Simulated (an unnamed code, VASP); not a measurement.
This is a calculation of Nb2Si for VASP 6.6.1.

The input INCAR:

```
  PREC = Accurate
  ENCUT = 520
  EDIFF = 1E-7
  ISMEAR = -1
  SIGMA = 0.05
  LREAL = False
  LASPH = True
  NELM = 80
  ALGO = Normal
  ISIF = 2
  LWAVE = False
  LCHARG = False
  GGA = PS
  NBANDS = 22
```

Contents of KPOINTS:

```
Automatic mesh
0
Gamma
  9 9 1
```

Contents of POSCAR:

```
Nb2Si
1.0
    3.4801800000      0.0000000000      0.0000000000
   -1.7400900000      3.0139300000      0.0000000000
    0.0000000000      0.0000000000     29.1601700000
Nb Si
2 1
Direct
    0.3333300000      0.6666700000      0.2446500000
    0.6666700000      0.3333300000      0.3383400000
    0.0000000000      0.0000000000      0.2914900000
```

Potentials or basis: VASP PAW PBE potentials, release 64 (Nb_sv, Si).

Launch:

```sh
$ cat potpaw_PBE.64/Nb_sv/POTCAR potpaw_PBE.64/Si/POTCAR > POTCAR
$ mpirun -np 1 vasp_std > vasp.out
```

Translate it to the unnamed code. Potentials there: all-electron LAPW, scalar-relativistic.

As run (the cutoff follows the program's own potentials):

File input.yaml:

```yaml
crystal:
  lattice:
    - [3.48018, 0.0, 0.0]
    - [-1.74009, 3.01393, 0.0]
    - [0.0, 0.0, 29.16017]
  atoms:
    - { symbol: Nb, position: [0.33333, 0.66667, 0.24465] }
    - { symbol: Nb, position: [0.66667, 0.33333, 0.33834] }
    - { symbol: Si, position: [0.0, 0.0, 0.29149] }
kpoints:
  mp_grid: { grid: [9, 9, 1] }
scf:
  occupations: { method: fermi_dirac, width: 0.05 }
hamiltonian:
  xc: pbesol
  pseudopotentials: { kind: all_electron, lapw: { basis_error: 0.002 } }
output:
  forces: true
  stress: true
  eigenvalues: true
```

Potentials or basis: all-electron LAPW, scalar-relativistic.

Command:

```sh
$ dft run input.yaml --threads 4 --pin off --max-ram 14336MiB --backend cpu --events-out ev --progress --plain --runs-dir out
```

Both were run:

|  | VASP | unnamed code | unnamed code less VASP |
| --- | --- | --- | --- |
| gap on the k mesh at the Fermi level (eV) | none | none | - |
| rms of the force components (eV/Å) | 0.159 | 0.164 | +0.0050 |

VASP's potentials were made for PBE, not for PBEsol. Atom by atom the forces differ by 0.005 eV/Å (rms over components). A gap of «none» marks a metal or a gap that the smearing closes. The unnamed code ran all-electron here, and VASP with PAW potentials.

How long it took:

- unnamed code: 22 s of wall time on 4 threads of an Intel Xeon at 2.5 GHz (Skylake/Cascade Lake), started by `dft run input.yaml --threads 4 --pin off --max-ram 14336MiB --backend cpu --events-out ev --progress --plain --runs-dir out`.

Each run was timed once on a host shared with other jobs, which can slow it. A run may also have computed things that aren't shown. The unnamed code was a development build. These times show the scale of the cost.
